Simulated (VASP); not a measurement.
Input of a VASP 6.6.1 run:

INCAR

```
SYSTEM = PbS
PREC     = Accurate       ! precision mode
ENCUT    = 500            ! plane-wave cutoff, eV
EDIFF    = 1E-6           ! SCF threshold, eV
ISMEAR   = 0              ! smearing method
SIGMA    = 0.01           ! smearing width, eV
LREAL    = .FALSE.        ! projectors in reciprocal space
LASPH    = .TRUE.         ! aspherical terms in the spheres
NELM     = 120            ! most SCF steps
ALGO     = Normal         ! electronic algorithm
ISIF     = 2              ! what is computed and relaxed
LWAVE    = .FALSE.        ! write WAVECAR
LCHARG   = .FALSE.        ! write CHGCAR
GGA      = PE             ! functional
NBANDS   = 17             ! bands
GGA_COMPAT= .FALSE.
```

The input KPOINTS:

```
Automatic mesh
0
G
  6 6 6
  0 0 0
```

POSCAR

```
PbS
1.0
    0.0000000000      2.9253946433      2.9253946433
    2.9253946433      0.0000000000      2.9253946433
    2.9253946433      2.9253946433      0.0000000000
Pb S
1 1
Direct
    0.0000000000      0.0000000000      0.0000000000
    0.5000000000      0.5000000000      0.5000000000
```

Potentials or basis: VASP PAW PBE potentials, release 64 (Pb_d, S).

Launch:

```bash
$ cat potpaw_PBE.64/Pb_d/POTCAR potpaw_PBE.64/S/POTCAR > POTCAR
$ mpirun -np 1 vasp_std > vasp.out
```

(1) What does it give for the band gap on the k mesh?

(2) Predict the pressure.

## Answers

(1) 0.20 eV.

(2) 4.9 GPa.

Caveat: the cell stands under pressure; spin-orbit coupling is left out, which moves the levels of the heavy elements.

The PBE single point behind this (2 atoms in its input) took 10 s of wall time on one MPI rank of Intel Xeon 8481C. The host was shared with other jobs, which can slow a run.
